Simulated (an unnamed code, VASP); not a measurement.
One calculation of TaSn, two programs

```
Ta Sn
1.0
     0.00000    3.16111    3.16111
     3.16111    0.00000    3.16111
     3.16111    3.16111    0.00000
Ta Sn
1 1
Cartesian
  0.0000 0.0000 0.0000
  4.7417 4.7417 4.7417
```

Change from the starting cell: species swapped into the BAs type (F-43m, No. 216).

Alike in both runs: task relaxation of cell and atoms; functional PBE; k mesh 16 × 16 × 16; occupations gaussian, width 0.1 eV; no spin polarisation.

|  | VASP | unnamed code |
| --- | --- | --- |
| version | VASP 6.6.1 | unnamed code |
| potentials or method | VASP PAW PBE potentials, release 64 (Ta_pv, Sn_d) | scalar-relativistic, plane waves, PAW |
| plane-wave cutoff (eV) | 600 | 420 |
| valence electrons in the cell | 25 | 27 |

The unnamed code gave:

- gap on the k mesh at the Fermi level, each at its own relaxed structure (eV): none
- relaxed volume (Å³/atom): 31.64
- relaxed length of the cell vector where the two differ most in proportion (Å): 4.473

Question: What did VASP give for the same quantities?

Answer: gap on the k mesh at the Fermi level, each at its own relaxed structure (eV): none; relaxed volume (Å³/atom): 31.62; relaxed length of the cell vector where the two differ most in proportion (Å): 4.472.

A gap of «none» marks a metal or a gap that the smearing closes. VASP's potentials hold 25 valence electrons a cell and the unnamed code's 27, so a difference there can come from the potentials and not from the codes.

Spin-orbit coupling is off throughout.

Run times:

- unnamed code: 78 s of wall time on 1 thread of an Arm Neoverse V1, started by `dft run input.yaml --threads 1 --pin off --max-ram 2048MiB --backend cpu --events-out ev --progress --plain --runs-dir out`.

Each time is that of a single run on a shared host, so it is rough. The unnamed code's time covers its whole relaxation, of 4 steps. The unnamed code was a development build.
